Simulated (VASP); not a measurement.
# TeO (P4/mmm) in VASP: notebook

The runs below take TeO through relaxation of cell and atoms, single point, with PBE.

Everything below comes from runs of VASP 6.6.1. Logs are shortened: lines on timing, memory, paths and dates and some standing lists are left out, and cuts for length are marked.

**1. The cell of the first run**

The structure is tetragonal, space group P4/mmm (No. 123). Conventional cell: a = 3.059 Å, b = 3.059 Å, c = 5.417 Å, α = 90.00°, β = 90.00°, γ = 90.00°. Te (site symmetry 4/mmm) has 4 Te at 3.06 Å and 8 O at 3.47 Å within 4.0 Å. O (site symmetry 4/mmm) has 4 O at 3.06 Å and 8 Te at 3.47 Å within 4.0 Å.

The cell was generated, and may not be a known phase.

**2. Relaxation of cell and atoms, PBE**

File INCAR:

```
SYSTEM = TeO
ALGO = Normal ; EDIFF = 1E-7
EDIFFG = -0.08 ; ENCUT = 600
GGA = PE ; GGA_COMPAT = .FALSE.
IBRION = 2 ; ISIF = 3
ISMEAR = 0 ; LASPH = .TRUE.
LCHARG = .FALSE. ; LREAL = .FALSE.
LWAVE = .FALSE. ; NELM = 120
NELMIN = 4 ; NSW = 36
PREC = Accurate ; SIGMA = 0.2
```

File KPOINTS:

```
k-points
0
G
  6 6 4
  0 0 0
```

File POSCAR:

```
TeO
1.0
    3.0585486400      0.0000000000      0.0000000000
    0.0000000000      3.0585486400      0.0000000000
    0.0000000000      0.0000000000      5.4166800600
Te O
1 1
Direct
    0.0000000000      0.0000000000      0.0000000000
    0.5000000000      0.5000000000      0.5000000000
```

Potentials or basis: VASP PAW PBE potentials, release 64 (Te, O).

Command:

```
cat potpaw_PBE.64/Te/POTCAR potpaw_PBE.64/O/POTCAR > POTCAR
mpirun -np 1 vasp_std > vasp.out
```

OUTCAR:

```text
SYSTEM = TeO
   EDIFF = 1E-7
   EDIFFG = -0.08
   ENCUT = 600
   GGA = PE
   IBRION = 2
   ISIF = 3
   ISMEAR = 0
   LASPH = .TRUE.
   LREAL = .FALSE.
   NELM = 120
   NELMIN = 4
   NSW = 36
   PREC = Accurate

 ion  position               nearest neighbor table
   1  0.000  0.000  0.000-
   2  0.500  0.500  0.500-

  LATTYP: Found a simple tetragonal cell.
 ALAT       =     3.0585486400
 C/A-ratio  =     1.7709968673

  Lattice vectors:

 A1 = (   3.0585486400,   0.0000000000,   0.0000000000)
 A2 = (   0.0000000000,   3.0585486400,   0.0000000000)
 A3 = (   0.0000000000,   0.0000000000,   5.4166800600)

Analysis of symmetry for initial positions (statically):
=====================================================================
 Subroutine PRICEL returns:
 Original cell was already a primitive cell.

 Routine SETGRP: Setting up the symmetry group for a
 simple tetragonal supercell.

 Subroutine GETGRP returns: Found 16 space group operations
 (whereof 16 operations were pure point group operations)
 out of a pool of 16 trial point group operations.

The static configuration has the point symmetry D_4h.

Analysis of symmetry for dynamics (positions and initial velocities):
=====================================================================
 Subroutine PRICEL returns:
 Original cell was already a primitive cell.

 Routine SETGRP: Setting up the symmetry group for a
 simple tetragonal supercell.

 Subroutine GETGRP returns: Found 16 space group operations
 (whereof 16 operations were pure point group operations)
 out of a pool of 16 trial point group operations.

The dynamic configuration has the point symmetry D_4h.

 Subroutine INISYM returns: Found 16 space group operations
 (whereof 16 operations are pure point group operations),
 and found     1 'primitive' translations

----------------------------------------------------------------------------------------

                                     Primitive cell

  volume of cell :      50.6715

  direct lattice vectors                    reciprocal lattice vectors
     3.058548640  0.000000000  0.000000000     0.326952459  0.000000000  0.000000000
     0.000000000  3.058548640  0.000000000     0.000000000  0.326952459  0.000000000
     0.000000000  0.000000000  5.416680060     0.000000000  0.000000000  0.184614928

  length of vectors
     3.058548640  3.058548640  5.416680060     0.326952459  0.326952459  0.184614928

  position of ions in fractional coordinates (direct lattice)
     0.000000000  0.000000000  0.000000000
     0.500000000  0.500000000  0.500000000

  ion indices of the primitive-cell ions
   primitive index   ion index
                 1           1
                 2           2

----------------------------------------------------------------------------------------

 KPOINTS: k-points

Automatic generation of k-mesh.
 Grid dimensions read from file:
 generate k-points for:    6    6    4

 Generating k-lattice:

  Cartesian coordinates                     Fractional coordinates (reciprocal lattice)
     0.054492077  0.000000000  0.000000000     0.166666667  0.000000000  0.000000000
     0.000000000  0.054492077  0.000000000     0.000000000  0.166666667  0.000000000
     0.000000000  0.000000000  0.046153732     0.000000000  0.000000000  0.250000000

  Length of vectors
     0.054492077  0.054492077  0.046153732

  Shift w.r.t. Gamma in fractional coordinates (k-lattice)
     0.000000000  0.000000000  0.000000000

 Subroutine IBZKPT returns following result:
 ===========================================

 Found     30 irreducible k-points:

 Following reciprocal coordinates:
            Coordinates               Weight
  0.000000  0.000000  0.000000      1.000000
  0.166667  0.000000  0.000000      4.000000
  0.333333  0.000000  0.000000      4.000000
  0.500000  0.000000  0.000000      2.000000
  0.166667  0.166667  0.000000      4.000000
  0.333333  0.166667  0.000000      8.000000
[... 16 lines left out ...]
  0.333333  0.000000  0.500000      4.000000
  0.500000  0.000000  0.500000      2.000000
 [... further k-points ...]
   k-points           NKPTS =     30   k-points in BZ     NKDIM =     30   number of bands    NBANDS=     10
   number of dos      NEDOS =    301   number of ions     NIONS =      2
   total plane-waves  NPLWV =  27648
   dimension x,y,z NGX =    24 NGY =   24 NGZ =   48
   dimension x,y,z NGXF=    48 NGYF=   48 NGZF=   96
   ions per type =               1   1
   NGX,Y,Z   is equivalent  to a cutoff of  13.05, 13.05, 14.73 a.u.
   NGXF,Y,Z  is equivalent  to a cutoff of  26.09, 26.09, 29.46 a.u.
 SYSTEM =  TeO
   PREC   = accura    normal or accurate (medium, high low for compatibility)
   ISTART =      0    job   : 0-new  1-cont  2-samecut
   ICHARG =      2    charge: 1-file 2-atom 10-const
   ISPIN  =      1    spin polarized calculation?
   LNONCOLLINEAR =      F non collinear calculations
   LSORBIT =      F    spin-orbit coupling
   LASPH  =      T    aspherical Exc in radial PAW
   ENCUT  =  600.0 eV  44.10 Ry    6.64 a.u.   6.11  6.11 10.82*2*pi/ulx,y,z
   NELM   =    120;   NELMIN=  4; NELMDL= -5     # of ELM steps
   EDIFF  = 0.1E-06   stopping-criterion for ELM
   LREAL  =      F    real-space projection
   EDIFFG = -.8E-01   stopping-criterion for IOM
   NSW    =     36    number of steps for IOM
   IBRION =      2    ionic relax: 0-MD 1-quasi-New 2-CG
   NFREE  =      1    steps in history (QN), initial steepest desc. (CG)
   ISIF   =      3    stress and relaxation
   ISYM   =      2    0-nonsym 1-usesym 2-fastsym
   POTIM  = 0.5000    time-step for ionic-motion
   TEBEG  =    0.0;   TEEND  =   0.0 temperature during run
   PSTRESS=    0.0 pullay stress
   NELECT =      12.0000    total number of electrons
   NUPDOWN=      -1.0000    fix difference up-down
   EMIN   =  10.00;   EMAX   =-10.00  energy-range for DOS
   EFERMI =   0.00;   METHOD = LEGACY
   ISMEAR =     0;   SIGMA  =   0.20  broadening in eV -4-tet -1-fermi 0-gaus
   EFERMI_NEDOS =   21; number of points for ismear=-14 and -15
   IALGO  =     38    algorithm
   IMIX   =      4    mixing-type and parameters
     AMIX     =   0.40;   BMIX     =  1.00
     AMIX_MAG =   1.60;   BMIX_MAG =  1.00
  volume/ion in A,a.u.               =      25.34       170.97
  Fermi-wavevector in a.u.,A,eV,Ry     =   1.012855  1.914018 13.957879  1.025875
  Thomas-Fermi vector in A             =   2.145989
   LORBIT       =      0    0 simple, 1 ext, 2 COOP (PROOUT), +10 PAW based schemes
   GGA     = PE    functional components
   LHFCALC =     F    Hartree Fock is set to
   AEXX    =    0.0000 exact exchange contribution
   IVDW    =     0    specifies the selected vdW correction
   LEPSILON=     F    determine dielectric tensor
   LRPA    =     F    only Hartree local field effects (RPA)
 conjugate gradient relaxation of ions
 non-spin polarized calculation
 Gauss-broadening in eV      SIGMA  =   0.20
  energy-cutoff  :      600.00
  volume of cell :       50.67
 maximum number of plane-waves:      1728
   NGX = 13   NGY = 13   NGZ = 21

--------------------------------------- Ionic step        1  -------------------------------------------

 number of electron      12.0000004 magnetization

 Free energy of the ion-electron system (eV)
  ---------------------------------------------------
  ext. energy  EPLUGINS =         0.00000000
  ---------------------------------------------------
  free energy    TOTEN  =        -5.13992461 eV

  energy without entropy =       -5.05261063  energy(sigma->0) =       -5.09626762

 E-fermi :   2.4294     XC(G=0):  -8.8102

 val. band max:        2.4090100788   @ k =   0.3333   0.0000   0.5000
 cond. band min:       2.4566383864   @ k =   0.0000   0.0000   0.0000
 fundamental gap:      0.0476283075
 Fermi energy:         2.4293615520

 k-point     1 :       0.0000    0.0000    0.0000
  band No.  band energies     occupation
      1     -13.2374      2.00000
      2     -10.5722      2.00000
      3      -1.1570      2.00000
      4       2.4566      0.84706
      5       2.4566      0.84706
      6       2.9503      0.00023
      7       5.2173      0.00000
      8       5.2173      0.00000
      9       9.0454      0.00000
     10       9.8270      0.00000
[... 1033 lines left out ...]
 k-point    24 :       0.5000    0.0000    0.5000
  band No.  band energies     occupation
      1      -6.7324      2.00000
      2      -0.4470      2.00000
      3       2.1464      2.00000
      4       3.3080      2.00000
      5       9.2519      2.00000
      6      11.6826      0.00000
      7      13.7540      0.00000
      8      17.5948      0.00000
      9      18.7423      0.00000
     10      23.6089      0.00000

 [... further k-points ...]

[... ionic steps 4 to 13 ...]

--------------------------------------- Ionic step       14  -------------------------------------------

 number of electron      11.9999999 magnetization

------------------------ aborting loop because EDIFF is reached ----------------------------------------

  FORCE on cell =-STRESS in cart. coord.  units (eV):
  Direction    XX          YY          ZZ          XY          YZ          ZX
  --------------------------------------------------------------------------------------
  -------------------------------------------------------------------------------------
  Total        0.0174776      0.0174776     -0.3368911      0.0000000      0.0000000     -0.0000000
  in kB        0.9130094      0.9130094    -17.5987568      0.0000000      0.0000000     -0.0000000
  external PRESSURE =      -5.2575793 kB  Pullay stress =       0.0000000 kB

 VOLUME and BASIS-vectors are now :
 -----------------------------------------------------------------------------
  energy-cutoff  :      600.00
  volume of cell :       30.67
      direct lattice vectors                 reciprocal lattice vectors
     2.996142501  0.000000000  0.000000000     0.333762496  0.000000000  0.000000000
     0.000000000  2.996142501  0.000000000     0.000000000  0.333762496  0.000000000
    -0.000000000  0.000000000  3.416592203    -0.000000000  0.000000000  0.292689306
[... 37 lines left out ...]
 POSITION                                       TOTAL-FORCE (eV/Angst)
 -----------------------------------------------------------------------------------
      2.99840      0.00000      0.00000        -0.000000      0.000000      0.000000
      1.49920      1.49920      1.70272         0.000000      0.000000      0.000000
 -----------------------------------------------------------------------------------
    total drift:                                0.000000      0.000000     -0.000000

  FREE ENERGIE OF THE ION-ELECTRON SYSTEM (eV)
  ---------------------------------------------------
  free  energy   TOTEN  =        -7.4899087054 eV

  energy  without entropy=       -7.4775017395  energy(sigma->0) =       -7.48370522

--------------------------------------- Ionic step       16  -------------------------------------------

 number of electron      12.0000000 magnetization

 Free energy of the ion-electron system (eV)
  ---------------------------------------------------
  ext. energy  EPLUGINS =         0.00000000
  ---------------------------------------------------
  free energy    TOTEN  =        -7.49081173 eV

  energy without entropy =       -7.47655218  energy(sigma->0) =       -7.48368195

 E-fermi :   8.9431     XC(G=0): -11.3132

 val. band max:        8.9077370487   @ k =   0.1667   0.1667   0.5000
 cond. band min:       8.9910212952   @ k =   0.3333   0.3333   0.5000
 fundamental gap:      0.0832842465
 Fermi energy:         8.9431428265

 k-point     1 :       0.0000    0.0000    0.0000
  band No.  band energies     occupation
      1      -9.8052      2.00000
      2      -2.9244      2.00000
      3       4.6057      2.00000
      4       6.1931      2.00000
      5       6.1931      2.00000
      6      11.9855      0.00000
      7      13.1639      0.00000
      8      13.1639      0.00000
      9      14.1401      0.00000
     10      15.1837      0.00000
[... 321 lines left out ...]
 POSITION                                       TOTAL-FORCE (eV/Angst)
 -----------------------------------------------------------------------------------
     -0.00000      0.00000      0.00000        -0.000000      0.000000      0.000000
      1.50210      1.50210      1.68836         0.000000      0.000000      0.000000
 -----------------------------------------------------------------------------------
    total drift:                                0.000000      0.000000     -0.000000

  FREE ENERGIE OF THE ION-ELECTRON SYSTEM (eV)
  ---------------------------------------------------
  free  energy   TOTEN  =        -7.4908117302 eV

  energy  without entropy=       -7.4765521786  energy(sigma->0) =       -7.48368195

 reached required accuracy - stopping structural energy minimisation
```

It took 3.9 min on 1 thread of Intel Xeon 8481C, shared host; peak memory 0.2 GiB.

What came out:

- Free energy: -7.4908 eV
- Relaxed volume: 15.24 Å³/atom
- Relaxed cell: a = 3.004 Å, b = 3.004 Å, c = 3.377 Å, α = 90.00°, β = 90.00°, γ = 90.00°
- Space group after relaxing (to 0.1 Å): P4/mmm (No. 123)
- Pressure after relaxing: 0.2 GPa
- Band gap on the k mesh: zero (bands 6 and 7 overlap by 6.78 eV)

Final structure:
```
Te O
1.0
     3.00420    0.00000    0.00000
     0.00000    3.00420    0.00000
     0.00000    0.00000    3.37672
Te O
1 1
Direct
  0.00000 0.00000 0.00000
  0.50000 0.50000 0.50000
```

Caveat: the volume moved by over 15 % at a fixed basis, so the end points are rough; spin-orbit coupling is left out, which moves the levels of the heavy elements.

**3. Single point, PBE**

This run uses another cell than the first one, of 15.37 Å³/atom.

File INCAR:

```
SYSTEM = TeO
PREC     = Accurate       ! precision mode
ENCUT    = 600            ! plane-wave cutoff, eV
EDIFF    = 1E-6           ! SCF threshold, eV
ISMEAR   = 0              ! smearing method
SIGMA    = 0.2            ! smearing width, eV
LREAL    = .FALSE.        ! projectors in reciprocal space
LASPH    = .TRUE.         ! aspherical terms in the spheres
NELM     = 120            ! most SCF steps
ALGO     = Normal         ! electronic algorithm
ISIF     = 2              ! what is computed and relaxed
LWAVE    = .FALSE.        ! write WAVECAR
LCHARG   = .FALSE.        ! write CHGCAR
GGA      = PE             ! functional
NBANDS   = 13             ! bands
GGA_COMPAT= .FALSE.
```

File KPOINTS:

```
regular mesh
0
G
  6 6 4
  0 0 0
```

File POSCAR:

```
TeO
1.0
    3.0141958557      0.0000000000      0.0000000000
    0.0000000000      3.0141958557      0.0000000000
    0.0000000000      0.0000000000      3.3834088786
Te O
1 1
Direct
    0.0000000000      0.0000000000      0.0000000000
    0.5000000000      0.5000000000      0.5000000000
```

Potentials or basis: VASP PAW PBE potentials, release 64 (Te, O).

Command:

```
cat potpaw_PBE.64/Te/POTCAR potpaw_PBE.64/O/POTCAR > POTCAR
mpirun -np 1 vasp_std > vasp.out
```

Run time: 9.6 s. Hardware: 1 thread of Intel Xeon 8481C, shared host; peak memory 0.15 GiB.

It converged, with:

```yaml
Free_energy: -7.4793 eV
Pressure: -0.8 GPa
Band_gap_on_the_k_mesh: zero (bands 6 and 7 overlap by 6.70 eV)
```

Levels at points of the mesh, in eV from the Fermi level:
```tsv
k point	band 2	band 3	band 4	band 5	band 6	band 7	band 8	band 9	band 10	band 11
(0.00, 0.00, 0.00)	-11.86	-4.27	-2.72	-2.72	3.01	4.16	4.16	5.22	6.24	14.48
(0.50, 0.00, 0.00)	-12.50	-4.60	-2.56	-1.76	-1.67	1.02	3.78	8.01	10.45	12.64
(0.50, 0.50, 0.00)	-9.63	-6.65	-6.65	-2.19	0.44	0.44	2.94	5.63	10.33	10.46
(0.00, 0.00, 0.50)	-13.62	-3.25	-1.91	-1.91	-1.20	2.86	2.86	7.70	11.09	11.92
(0.50, 0.00, 0.50)	-10.90	-7.32	-6.67	-1.63	0.88	1.93	4.79	7.21	11.34	12.30
(0.50, 0.50, 0.50)	-8.30	-3.93	-3.93	-3.84	-3.84	-3.69	-2.38	8.88	10.83	10.83
```

Caveat: the k points lie up to 0.46 Å⁻¹ apart, too coarse for converged energies and pressures of a metal; spin-orbit coupling is left out, which moves the levels of the heavy elements.

The gap in the log of VASP goes by the Fermi energy; the results here count the filled bands.